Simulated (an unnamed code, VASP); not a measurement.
**Te2Mo in VASP and in the unnamed code**

```xyz
3
Lattice="3.5314 0.0000 0.0000 -1.7657 3.0582 0.0000 0.0000 0.0000 24.2800" Properties=species:S:1:pos:R:3 pbc="T T T"
Te    1.7657    1.0194    7.4865
Te    1.7657    1.0194   11.0823
Mo    0.0000    2.0388    9.2828
```

Alike in both runs: task single point; functional PBEsol; k mesh 12 × 12 × 1; occupations gaussian, width 0.04 eV; non-collinear spin, spin-orbit coupling.

```csv
,VASP,unnamed code
version,VASP 6.6.1,unnamed code
potentials or method,"VASP PAW PBE potentials, release 64 (Te, Mo_sv), cutoff 400 eV","plane waves, PAW"
valence electrons in the cell,26,46
```

VASP gave:

```
rms of the force components (eV/Å) : 0.045
net moment per atom (μB)           : 0.00
```

**Question.** What did the unnamed code give for the same quantities?

**Answer.** rms of the force components (eV/Å): 0.061; net moment per atom (μB): 0.00.

VASP's potentials were made for PBE, not for PBEsol, and the unnamed code warns of the same on its side. VASP's potentials hold 26 valence electrons a cell and the unnamed code's 46, so a difference there can come from the potentials and not from the codes. The unnamed code's warnings: xc potential rough in thin density.

How long it took:

- unnamed code: 86 s of wall time on 2 threads of an Arm Neoverse V1, started by `dft run input.yaml --threads 2 --pin off --max-ram 5120MiB --backend cpu --events-out ev --progress --plain --runs-dir out`.

Each run was timed once on a shared host, so it is rough. A run may also have computed things that aren't shown. The unnamed code was a development build. These times show the scale of the cost.
